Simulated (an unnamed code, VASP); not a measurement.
## Ag2ClF: VASP beside the unnamed code

INCAR

```
PREC = Accurate ; ENCUT = 520
EDIFF = 1E-6 ; ISMEAR = -1
SIGMA = 0.02 ; LREAL = False
LASPH = True ; NELM = 60
ALGO = Normal ; ISIF = 2
LWAVE = False ; LCHARG = False
GGA = PE ; NBANDS = 26
```

Contents of KPOINTS:

```
Automatic mesh
0
Gamma
  6 6 6
```

Contents of POSCAR:

```
Ag2ClF
1.0
    1.8947514954      1.0939352859      5.5899087444
   -1.8947514954      1.0939352859      5.5899087444
    0.0000000000     -2.1878705719      5.5899087444
F Cl Ag
1 1 2
Direct
    1.0000000000      0.0000000000      0.0000000000
    0.5000000000      0.5000000000      0.5000000000
    0.2619753844      0.2619753844      0.2619753844
    0.7380246156      0.7380246156      0.7380246156
```

Input for the unnamed code:

```yaml
crystal:
  lattice:
    - [1.8947514954, 1.0939352859, 5.5899087444]
    - [-1.8947514954, 1.0939352859, 5.5899087444]
    - [0.0, -2.1878705719, 5.5899087444]
  atoms:
    - { symbol: F, position: [1.0, 0.0, 0.0] }
    - { symbol: Cl, position: [0.5, 0.5, 0.5] }
    - { symbol: Ag, position: [0.2619753844, 0.2619753844, 0.2619753844] }
    - { symbol: Ag, position: [0.7380246156, 0.7380246156, 0.7380246156] }
kpoints:
  mp_grid: { grid: [6, 6, 6] }
hamiltonian:
  xc: pbe
scf:
  occupations: { method: fermi_dirac, width: 0.02 }
  n_extra_bands: 5
output:
  forces: true
  stress: true
  eigenvalues: true
```

Alike in both runs: task single point; functional PBE; k mesh 6 × 6 × 6; occupations fermi-dirac, width 0.02 eV; no spin polarisation.

```csv
,VASP,unnamed code
version,VASP 6.6.1,unnamed code
potentials or method,"VASP PAW PBE potentials, release 64 (F, Cl, Ag)","plane waves, PAW"
plane-wave cutoff (eV),520,420
valence electrons in the cell,36,52
```

VASP gave:

```
pressure (GPa)                                                : 3.4
traceless stress, the component that is largest in VASP (GPa) : -0.48
rms of the force components (eV/Å)                            : 0.011
```

Problem. What did the unnamed code give for the same quantities?

Solution. Pressure (GPa): 3.7; traceless stress, the component that is largest in VASP (GPa): -0.49; rms of the force components (eV/Å): 0.011.

Atom by atom the forces differ by 0.001 eV/Å (rms over components). VASP's potentials hold 36 valence electrons a cell and the unnamed code's 52, so a difference there can come from the potentials and not from the codes.

Time and hardware:

- unnamed code: 1.4 s of wall time on 2 threads of an Arm Neoverse V2, started by `dft run input.yaml --threads 2 --pin off --max-ram 2764MiB --backend cpu --events-out ev --progress --plain --runs-dir out`.

Each time is that of a single run on a host shared with other jobs, which can slow it. A run may also have computed things that aren't shown. The unnamed code was a development build. These times show the scale of the cost.
